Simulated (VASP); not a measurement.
# V (P6/mmm) in VASP: notebook

V is run at these levels: PBE; tasks: single point.

Program: VASP 6.6.1. These are calculated values, not measurements. Logs are shortened: lines on timing, memory, paths and dates and some standing lists are left out, and cuts for length are marked.

### 1 The cell of the first run

Symmetry: P6/mmm, No. 191, hexagonal system. Conventional cell: a = 4.453 Å, b = 4.453 Å, c = 2.390 Å, α = 90.00°, β = 90.00°, γ = 120.00°. Within 3.2 Å of V (site symmetry 6/mmm) lie 14 V at 2.39 to 2.83 Å. V (site symmetry -6m2) has 11 V at 2.39 to 2.83 Å within 3.2 Å.

This isn't the form of V at room conditions, which is bcc.

### 2 Single point, PBE

Input file INCAR:

```
SYSTEM = V
PREC = Accurate
ENCUT = 520
EDIFF = 1E-6
ISMEAR = -1
SIGMA = 0.1
LREAL = .FALSE.
LASPH = .TRUE.
NELM = 100
ALGO = Normal
ISIF = 2
LWAVE = .FALSE.
LCHARG = .FALSE.
GGA = PE
NBANDS = 26
```

Input file KPOINTS:

```
Automatic mesh
0
G
  11 11 17
  0 0 0
```

Input file POSCAR:

```
V
1.0
    4.4527562298      0.0000000000      0.0000000000
   -2.2263781149      3.8562000118      0.0000000000
    0.0000000000      0.0000000000      2.3900002816
V
3
Direct
    1.0000000000      1.0000000000      0.0000000000
    0.3333333333      0.6666666667      0.5000000000
    0.6666666667      0.3333333333      0.5000000000
```

Potentials or basis: VASP PAW PBE potentials, release 64 (V_sv).

Run with:

```bash
cat potpaw_PBE.64/V_sv/POTCAR > POTCAR
mpirun -np 1 vasp_std > vasp.out
```

OUTCAR:

```text
SYSTEM = V
   PREC = Accurate
   ENCUT = 520
   EDIFF = 1E-6
   ISMEAR = -1
   LREAL = .FALSE.
   LASPH = .TRUE.
   NELM = 100
   ISIF = 2
   GGA = PE

 ion  position               nearest neighbor table
   1  0.000  0.000  0.000-   2 2.83   3 2.83   2 2.83   3 2.83   2 2.83   2 2.83   3 2.83   3 2.83
                             3 2.83   3 2.83   2 2.83   2 2.83
   2  0.333  0.667  0.500-   3 2.57   3 2.57   3 2.57   1 2.83   1 2.83   1 2.83   1 2.83   1 2.83
                             1 2.83
   3  0.667  0.333  0.500-   2 2.57   2 2.57   2 2.57   1 2.83   1 2.83   1 2.83   1 2.83   1 2.83
                             1 2.83

  LATTYP: Found a hexagonal cell.
 ALAT       =     4.4527562298
 C/A-ratio  =     0.5367462664

  Lattice vectors:

 A1 = (   4.4527562298,   0.0000000000,   0.0000000000)
 A2 = (  -2.2263781149,   3.8562000118,   0.0000000000)
 A3 = (   0.0000000000,   0.0000000000,   2.3900002816)

Analysis of symmetry for initial positions (statically):
=====================================================================
 Subroutine PRICEL returns:
 Original cell was already a primitive cell.

 Routine SETGRP: Setting up the symmetry group for a
 hexagonal supercell.

 Subroutine GETGRP returns: Found 24 space group operations
 (whereof 24 operations were pure point group operations)
 out of a pool of 24 trial point group operations.

The static configuration has the point symmetry D_6h.

Analysis of symmetry for dynamics (positions and initial velocities):
=====================================================================
 Subroutine PRICEL returns:
 Original cell was already a primitive cell.

 Routine SETGRP: Setting up the symmetry group for a
 hexagonal supercell.

 Subroutine GETGRP returns: Found 24 space group operations
 (whereof 24 operations were pure point group operations)
 out of a pool of 24 trial point group operations.

The dynamic configuration has the point symmetry D_6h.

 Subroutine INISYM returns: Found 24 space group operations
 (whereof 24 operations are pure point group operations),
 and found     1 'primitive' translations

----------------------------------------------------------------------------------------

                                     Primitive cell

  volume of cell :      41.0380

  direct lattice vectors                    reciprocal lattice vectors
     4.452756230  0.000000000  0.000000000     0.224580001  0.129661324  0.000000000
    -2.226378115  3.856200012  0.000000000     0.000000000  0.259322648  0.000000000
     0.000000000  0.000000000  2.390000282     0.000000000  0.000000000  0.418409993

  length of vectors
     4.452756230  4.452756230  2.390000282     0.259322648  0.259322648  0.418409993

  position of ions in fractional coordinates (direct lattice)
     0.000000000  0.000000000  0.000000000
     0.333333333  0.666666667  0.500000000
     0.666666667  0.333333333  0.500000000

  ion indices of the primitive-cell ions
   primitive index   ion index
                 1           1
                 2           2
                 3           3

----------------------------------------------------------------------------------------

 KPOINTS: Automatic mesh

Automatic generation of k-mesh.
 Grid dimensions read from file:
 generate k-points for:   11   11   17

 Generating k-lattice:

  Cartesian coordinates                     Fractional coordinates (reciprocal lattice)
     0.020416364  0.011787393  0.000000000     0.090909091  0.000000000  0.000000000
     0.000000000  0.023574786  0.000000000     0.000000000  0.090909091  0.000000000
     0.000000000  0.000000000  0.024612353     0.000000000  0.000000000  0.058823529

  Length of vectors
     0.023574786  0.023574786  0.024612353

  Shift w.r.t. Gamma in fractional coordinates (k-lattice)
     0.000000000  0.000000000  0.000000000

 Subroutine IBZKPT returns following result:
 ===========================================

 Found    144 irreducible k-points:

 Following reciprocal coordinates:
            Coordinates               Weight
  0.000000  0.000000  0.000000      1.000000
  0.090909 -0.000000  0.000000      6.000000
  0.181818 -0.000000  0.000000      6.000000
  0.272727 -0.000000  0.000000      6.000000
  0.363636 -0.000000  0.000000      6.000000
  0.454545 -0.000000  0.000000      6.000000
[... 16 lines left out ...]
  0.090909  0.090909  0.058824     12.000000
  0.181818  0.090909  0.058824     24.000000
 [... further k-points ...]
   k-points           NKPTS =    144   k-points in BZ     NKDIM =    144   number of bands    NBANDS=     26
   number of dos      NEDOS =    301   number of ions     NIONS =      3
   total plane-waves  NPLWV =  23328
   dimension x,y,z NGX =    36 NGY =   36 NGZ =   18
   dimension x,y,z NGXF=    72 NGYF=   72 NGZF=   36
   ions per type =               3
   NGX,Y,Z   is equivalent  to a cutoff of  13.44, 13.44, 12.52 a.u.
   NGXF,Y,Z  is equivalent  to a cutoff of  26.88, 26.88, 25.04 a.u.
 SYSTEM =  V
   PREC   = accura    normal or accurate (medium, high low for compatibility)
   ISTART =      0    job   : 0-new  1-cont  2-samecut
   ICHARG =      2    charge: 1-file 2-atom 10-const
   ISPIN  =      1    spin polarized calculation?
   LNONCOLLINEAR =      F non collinear calculations
   LSORBIT =      F    spin-orbit coupling
   LASPH  =      T    aspherical Exc in radial PAW
   ENCUT  =  520.0 eV  38.22 Ry    6.18 a.u.   8.28  8.28  4.44*2*pi/ulx,y,z
   NELM   =    100;   NELMIN=  2; NELMDL= -5     # of ELM steps
   EDIFF  = 0.1E-05   stopping-criterion for ELM
   LREAL  =      F    real-space projection
   EDIFFG = 0.1E-04   stopping-criterion for IOM
   NSW    =      0    number of steps for IOM
   IBRION =     -1    ionic relax: 0-MD 1-quasi-New 2-CG
   NFREE  =      0    steps in history (QN), initial steepest desc. (CG)
   ISIF   =      2    stress and relaxation
   ISYM   =      2    0-nonsym 1-usesym 2-fastsym
   POTIM  = 0.5000    time-step for ionic-motion
   TEBEG  =    0.0;   TEEND  =   0.0 temperature during run
   PSTRESS=    0.0 pullay stress
   NELECT =      39.0000    total number of electrons
   NUPDOWN=      -1.0000    fix difference up-down
   EMIN   =  10.00;   EMAX   =-10.00  energy-range for DOS
   EFERMI =   0.00;   METHOD = LEGACY
   ISMEAR =    -1;   SIGMA  =   0.10  broadening in eV -4-tet -1-fermi 0-gaus
   EFERMI_NEDOS =   21; number of points for ismear=-14 and -15
   IALGO  =     38    algorithm
   IMIX   =      4    mixing-type and parameters
     AMIX     =   0.40;   BMIX     =  1.00
     AMIX_MAG =   1.60;   BMIX_MAG =  1.00
  volume/ion in A,a.u.               =      13.68        92.31
  Fermi-wavevector in a.u.,A,eV,Ry     =   1.609537  3.041583 35.247368  2.590608
  Thomas-Fermi vector in A             =   2.705231
   LORBIT       =      0    0 simple, 1 ext, 2 COOP (PROOUT), +10 PAW based schemes
   GGA     = PE    functional components
   LHFCALC =     F    Hartree Fock is set to
   AEXX    =    0.0000 exact exchange contribution
   IVDW    =     0    specifies the selected vdW correction
   LEPSILON=     F    determine dielectric tensor
   LRPA    =     F    only Hartree local field effects (RPA)
 non-spin polarized calculation
  energy-cutoff  :      520.00
  volume of cell :       41.04
 maximum number of plane-waves:      1121
 NGX is ok and might be reduce to    36

 number of electron      38.9999989 magnetization

 Free energy of the ion-electron system (eV)
  ---------------------------------------------------
  ext. energy  EPLUGINS =         0.00000000
  ---------------------------------------------------
  free energy    TOTEN  =       -26.64381954 eV

  energy without entropy =      -26.51813118  energy(sigma->0) =      -26.58097536

 E-fermi :   9.7181     XC(G=0): -12.8020

 val. band max:        9.7140657159   @ k =   0.4545   0.0909   0.2941
 cond. band min:       9.7182568289   @ k =   0.0909  -0.0000   0.1765
 fundamental gap:      0.0041911130
 Fermi energy:         9.7180611965

 k-point     1 :       0.0000    0.0000    0.0000
  band No.  band energies     occupation
      1     -54.2505      2.00000
      2     -54.1149      2.00000
      3     -54.0596      2.00000
      4     -28.2235      2.00000
      5     -28.2235      2.00000
      6     -28.1206      2.00000
[... 18 lines left out ...]
     25      12.0396      0.00000
     26      12.0396      0.00000

 k-point     2 :       0.0909   -0.0000    0.0000
  band No.  band energies     occupation
      1     -54.2467      2.00000
      2     -54.1162      2.00000
      3     -54.0622      2.00000
      4     -28.2561      2.00000
      5     -28.2460      2.00000
      6     -28.0841      2.00000
[... 18 lines left out ...]
     25      12.2222      0.00000
     26      12.2384      0.00000

 k-point     3 :       0.1818   -0.0000    0.0000
  band No.  band energies     occupation
      1     -54.2355      2.00000
      2     -54.1201      2.00000
      3     -54.0697      2.00000
      4     -28.3077      2.00000
      5     -28.2660      2.00000
      6     -28.0208      2.00000
[... 18 lines left out ...]
     25      12.4103      0.00000
     26      12.4615      0.00000

 k-point     4 :       0.2727   -0.0000    0.0000
  band No.  band energies     occupation
      1     -54.2184      2.00000
      2     -54.1264      2.00000
      3     -54.0808      2.00000
      4     -28.3529      2.00000
      5     -28.2566      2.00000
      6     -27.9570      2.00000
[... 18 lines left out ...]
     25      12.5927      0.00000
     26      12.6734      0.00000

 k-point     5 :       0.3636   -0.0000    0.0000
  band No.  band energies     occupation
      1     -54.1973      2.00000
      2     -54.1363      2.00000
      3     -54.0923      2.00000
      4     -28.3853      2.00000
      5     -28.2140      2.00000
      6     -27.9437      2.00000
[... 18 lines left out ...]
     25      12.5622      0.00000
     26      12.7615      0.00000

 k-point     6 :       0.4545   -0.0000    0.0000
  band No.  band energies     occupation
      1     -54.1757      2.00000
      2     -54.1510      2.00000
      3     -54.0994      2.00000
      4     -28.4021      2.00000
      5     -28.1440      2.00000
      6     -28.0379      2.00000
[... 427 lines left out ...]
 k-point    21 :       0.3636   -0.0000    0.0588
  band No.  band energies     occupation
      1     -54.1901      2.00000
      2     -54.1301      2.00000
      3     -54.0858      2.00000
      4     -28.3765      2.00000
      5     -28.2076      2.00000
      6     -27.9412      2.00000
[... 18 lines left out ...]
     25      12.4045      0.00000
     26      12.7686      0.00000

 k-point    22 :       0.4545   -0.0000    0.0588
  band No.  band energies     occupation
      1     -54.1688      2.00000
      2     -54.1444      2.00000
      3     -54.0930      2.00000
      4     -28.3932      2.00000
      5     -28.1389      2.00000
      6     -28.0334      2.00000
[... 18 lines left out ...]
     25      12.1066      0.00000
     26      12.4613      0.00000

 k-point    23 :       0.0909    0.0909    0.0588
  band No.  band energies     occupation
      1     -54.2316      2.00000
      2     -54.1130      2.00000
      3     -54.0608      2.00000
      4     -28.2797      2.00000
      5     -28.2638      2.00000
      6     -28.0262      2.00000
[... 18 lines left out ...]
     25      12.3323      0.00000
     26      12.3373      0.00000

 k-point    24 :       0.1818    0.0909    0.0588
  band No.  band energies     occupation
      1     -54.2176      2.00000
      2     -54.1177      2.00000
      3     -54.0703      2.00000
      4     -28.3176      2.00000
      5     -28.2712      2.00000
      6     -27.9683      2.00000
[... 18 lines left out ...]
     25      12.5129      0.00000
     26      12.5326      0.00000

 [... further k-points ...]

------------------------ aborting loop because EDIFF is reached ----------------------------------------

  FORCE on cell =-STRESS in cart. coord.  units (eV):
  Direction    XX          YY          ZZ          XY          YZ          ZX
  --------------------------------------------------------------------------------------
  -------------------------------------------------------------------------------------
  Total        0.0174203      0.0174203      0.1307064      0.0000000      0.0000000      0.0000000
  in kB        0.6801094      0.6801094      5.1029460      0.0000000      0.0000000      0.0000000
  external PRESSURE =       2.1543882 kB  Pullay stress =       0.0000000 kB

 VOLUME and BASIS-vectors are now :
 -----------------------------------------------------------------------------
  energy-cutoff  :      520.00
  volume of cell :       41.04
      direct lattice vectors                 reciprocal lattice vectors
     4.452756230  0.000000000  0.000000000     0.224580001  0.129661324  0.000000000
    -2.226378115  3.856200012  0.000000000     0.000000000  0.259322648  0.000000000
     0.000000000  0.000000000  2.390000282     0.000000000  0.000000000  0.418409993

 POSITION                                       TOTAL-FORCE (eV/Angst)
 -----------------------------------------------------------------------------------
      0.00000      0.00000      0.00000         0.000000      0.000000     -0.000000
     -0.00000      2.57080      1.19500        -0.000000      0.000000      0.000000
      2.22638      1.28540      1.19500         0.000000     -0.000000     -0.000000
 -----------------------------------------------------------------------------------
    total drift:                                0.000000      0.000000     -0.000000

  FREE ENERGIE OF THE ION-ELECTRON SYSTEM (eV)
  ---------------------------------------------------
  free  energy   TOTEN  =       -26.6438195435 eV

  energy  without entropy=      -26.5181311789  energy(sigma->0) =      -26.58097536
```

Wall time 75 s (1 thread of Intel Xeon 6975P-C (Granite Rapids), shared host); peak memory 0.24 GiB.

What came out:

```yaml
Free_energy: -26.6438 eV
Pressure: 0.2 GPa
Band_gap_on_the_k_mesh: zero (an odd number of electrons rules out a gap without spin polarisation)
```

### 3 Single point, PBE (14.23 Å³/atom)

This run uses another cell than the first one, of 14.23 Å³/atom.

Input file INCAR:

```
SYSTEM = V
ALGO     = Normal         ! electronic algorithm
EDIFF    = 1E-7           ! SCF threshold, eV
ENCUT    = 520            ! plane-wave cutoff, eV
GGA      = PE             ! functional
ISIF     = 2              ! what is computed and relaxed
ISMEAR   = -1             ! smearing method
LASPH    = .TRUE.         ! aspherical terms in the spheres
LCHARG   = .TRUE.         ! write CHGCAR
LELF     = .TRUE.         ! ELF
LREAL    = .FALSE.        ! projectors in reciprocal space
LVHAR    = .TRUE.       
LWAVE    = .FALSE.        ! write WAVECAR
NBANDS   = 26             ! bands
NELM     = 60             ! most SCF steps
PREC     = Accurate       ! precision mode
SIGMA    = 0.1            ! smearing width, eV
```

Input file KPOINTS:

```
k-points
0
G
  11 11 17
  0 0 0
```

Input file POSCAR:

```
V
1.0
    4.5113518471      0.0000000000      0.0000000000
   -2.2556759236      3.9069453050      0.0000000000
    0.0000000000      0.0000000000      2.4214512605
V
3
Direct
    1.0000000000      1.0000000000      0.0000000000
    0.3333333333      0.6666666667      0.5000000000
    0.6666666667      0.3333333333      0.5000000000
```

Potentials or basis: VASP PAW PBE potentials, release 64 (V_sv).

Run with:

```bash
cat potpaw_PBE.64/V_sv/POTCAR > POTCAR
mpirun -np 1 vasp_std > vasp.out
```

Wall time 79 s (1 thread of Intel Xeon 6975P-C (Granite Rapids), shared host); peak memory 0.24 GiB.

The run converged. Its results:

* Free energy: -26.6128 eV
* Pressure: -6.2 GPa
* Band gap on the k mesh: zero (an odd number of electrons rules out a gap without spin polarisation)

Stress tensor (GPa, compression positive):
```
-6.23  0.00  0.00
 0.00 -6.23  0.00
 0.00  0.00 -6.10
```

Levels at points of the mesh, in eV from the Fermi level:
```
           k point  band 16  band 17  band 18  band 19  band 20  band 21  band 22  band 23  band 24  band 25
(0.00, 0.00, 0.00)    -1.35    -1.32    -1.32    -1.31    -0.79     0.48     0.48     2.21     2.21     2.21
```

Caveat: the cell stands under tension.

[end of part 1 of 2]
